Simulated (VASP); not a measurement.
Here is a VASP 6.6.1 calculation.

File INCAR:

```
SYSTEM = SbMo3
PREC     = Accurate       ! precision mode
ENCUT    = 600            ! plane-wave cutoff, eV
EDIFF    = 1E-7           ! SCF threshold, eV
ISMEAR   = 0              ! smearing method
SIGMA    = 0.1            ! smearing width, eV
LREAL    = .False.        ! projectors in reciprocal space
LASPH    = .True.         ! aspherical terms in the spheres
NELM     = 60             ! most SCF steps
ALGO     = Fast           ! electronic algorithm
ISIF     = 3              ! what is computed and relaxed
LWAVE    = .False.        ! write WAVECAR
LCHARG   = .False.        ! write CHGCAR
GGA      = PE             ! functional
IBRION   = 2              ! ionic algorithm
NSW      = 90             ! ionic steps
EDIFFG   = -0.04          ! ionic threshold
```

KPOINTS

```
Automatic mesh
0
Gamma
  6 6 4
  0 0 0
```

File POSCAR:

```
SbMo3
1.0
    5.6715163287      0.0000000000      0.0000000000
   -2.8357581644      4.9116772187      0.0000000000
    0.0000000000      0.0000000000      4.8447034247
Sb Mo
2 6
Direct
    0.3333333333      0.6666666667      0.2500000000
    0.6666666667      0.3333333333      0.7500000000
    0.8375041188      0.6750082377      0.2500000000
    0.1624958812      0.8375041188      0.7500000000
    0.3249917623      0.1624958812      0.2500000000
    0.1624958812      0.3249917623      0.7500000000
    0.8375041188      0.1624958812      0.2500000000
    0.6750082377      0.8375041188      0.7500000000
```

Potentials or basis: VASP PAW PBE potentials, release 64 (Sb, Mo_sv).

Run with:

```bash
$ cat potpaw_PBE.64/Sb/POTCAR potpaw_PBE.64/Mo_sv/POTCAR > POTCAR
$ mpirun -np 1 vasp_std > vasp.out
```

Problem. Predict the relaxed volume.

Solution. 16.85 Å³/atom.

Problem. Predict the space group after relaxing (to 0.1 Å).

Solution. P6_3/mmc (No. 194).

Problem. What does it give for the relaxed cell?

Solution. a = 5.655 Å, b = 5.655 Å, c = 4.869 Å, α = 90.00°, β = 90.00°, γ = 120.00°.

Stress tensor (GPa, compression positive):
```
0.29 0.00 0.00
0.00 0.29 0.00
0.00 0.00 0.06
```

Time and hardware: the PBE cell relaxation behind this (8 atoms in its input) took 7.7 min of wall time on one MPI rank of Intel Xeon 6975P-C (Granite Rapids). The host was shared with other jobs, which can slow a run.
